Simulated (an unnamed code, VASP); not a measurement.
**SiO2 in VASP and in the unnamed code**

File INCAR:

```
  PREC = Accurate
  ENCUT = 910
  EDIFF = 1E-6
  ISMEAR = 0
  SIGMA = 0.05
  LREAL = F
  LASPH = T
  NELM = 120
  ALGO = Normal
  ISIF = 2
  LWAVE = F
  LCHARG = F
  GGA = CA
  NBANDS = 25
  GGA_COMPAT = F
```

Contents of KPOINTS:

```
Automatic mesh
0
Gamma
  6 6 8
```

The input POSCAR:

```
SiO2
1.0
    4.2299000000      0.0000000000      0.0000000000
    0.0000000000      4.2299000000      0.0000000000
    0.0000000000      0.0000000000      2.3420000000
Si O
2 4
Direct
    0.5000000000      0.5000000000      0.5000000000
    0.0000000000      0.0000000000      0.0000000000
    0.6944252994      0.6944252994      0.0000000000
    0.1944252994      0.8055747006      0.5000000000
    0.3055747006      0.3055747006      0.0000000000
    0.8055747006      0.1944252994      0.5000000000
```

Input for the unnamed code:

```yaml
crystal:
  lattice:
    - [4.2299, 0.0, 0.0]
    - [0.0, 4.2299, 0.0]
    - [0.0, 0.0, 2.342]
  atoms:
    - { symbol: Si, position: [0.5, 0.5, 0.5] }
    - { symbol: Si, position: [0.0, 0.0, 0.0] }
    - { symbol: O, position: [0.6944252994, 0.6944252994, 0.0] }
    - { symbol: O, position: [0.1944252994, 0.8055747006, 0.5] }
    - { symbol: O, position: [0.3055747006, 0.3055747006, 0.0] }
    - { symbol: O, position: [0.8055747006, 0.1944252994, 0.5] }
basis:
  ecutwfc: 520.0
kpoints:
  mp_grid: { grid: [6, 6, 8] }
hamiltonian:
  xc: lda
  pseudopotentials: { kind: paw, paw: { folder: soft_1 } }
scf:
  occupations: { method: gaussian, width: 0.05 }
output:
  forces: true
  stress: true
  eigenvalues: true
```

Alike in both runs: task single point; functional LDA; k mesh 6 × 6 × 8; occupations gaussian, width 0.05 eV; no spin polarisation.

|  | VASP | unnamed code |
| --- | --- | --- |
| version | VASP 6.6.1 | unnamed code |
| potentials or method | VASP PAW LDA potentials, release 64 (Si, O_h), cutoff 910 eV | scalar-relativistic, plane waves, PAW |
| valence electrons in the cell | 32 | 32 |

|  | VASP | unnamed code | unnamed code less VASP |
| --- | --- | --- | --- |
| gap on the k mesh at the Fermi level (eV) | 7.46 | 7.45 | -0.006 |
| least direct gap on the mesh (eV) | 7.46 | 7.45 | -0.006 |
| rms of the force components (eV/Å) | 0.176 | 0.152 | -0.0244 |

LDA's correlation is that of Perdew and Zunger in VASP and of Perdew and Wang (1992) in the unnamed code. Atom by atom the forces differ by 0.024 eV/Å (rms over components).

Noted on VASP's run: the cutoff is short for stress, so the pressure is rough.

How long it took:

- unnamed code: 3.4 s of wall time on 2 threads of an Arm Neoverse N1, started by `dft run input.yaml --threads 2 --pin off --max-ram 4096MiB --backend cpu --events-out ev --progress --plain --runs-dir out`.

Each time is that of a single run on a host shared with other jobs, which can slow it. A time includes anything else that the run computed. The unnamed code was a development build.
